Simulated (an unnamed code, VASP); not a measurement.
## MgSn2N2: VASP beside the unnamed code

```
CELL_PARAMETERS angstrom
3.36055 0.00000 0.00000
0.00000 3.36055 0.00000
0.00000 0.00000 8.18839
ATOMIC_POSITIONS crystal
Sn 0.00000 0.00000 0.30786
Sn 0.00000 0.00000 0.69214
Mg 0.50000 0.50000 0.00000
N 0.50000 0.00000 0.84730
N 0.00000 0.50000 0.15270
```

Alike in both runs: task relaxation of cell and atoms; functional PBE; k mesh 8 × 8 × 4; occupations fermi-dirac, width 0.05 eV; no spin polarisation.

|  | VASP | unnamed code |
| --- | --- | --- |
| version | VASP 6.6.1 | unnamed code |
| potentials or method | VASP PAW PBE potentials, release 64 (Sn_d, Mg, N) | unnamed-code PAW |
| plane-wave cutoff (eV) | 600 | 420 |
| valence electrons in the cell | 40 | 48 |

|  | VASP | unnamed code | unnamed code less VASP |
| --- | --- | --- | --- |
| gap on the k mesh at the Fermi level, each at its own relaxed structure (eV) | none | none | - |
| relaxed volume (Å³/atom) | 18.25 | 18.29 | +0.034 |
| relaxed length of the cell vector where the two differ most in proportion (Å) | 7.971 | 7.982 | +0.0107 |

A gap of «none» marks a metal or a gap that the smearing closes. VASP's potentials hold 40 valence electrons a cell and the unnamed code's 48, so a difference there can come from the potentials and not from the codes.

Noted on the unnamed code's run: the plane-wave basis is chosen anew once the cell has moved, so the energies of steps on either side of that aren't comparable.

Run times:

- unnamed code: 53 s of wall time on 2 threads of an Arm Neoverse V1, started by `dft run input.yaml --threads 2 --pin off --max-ram 5632MiB --backend cpu --events-out ev --progress --plain --runs-dir out`.

Each time is that of a single run on a shared host, so it is rough. The unnamed code's time covers its whole relaxation, of 8 steps. The unnamed code was a development build. These times show the scale of the cost.
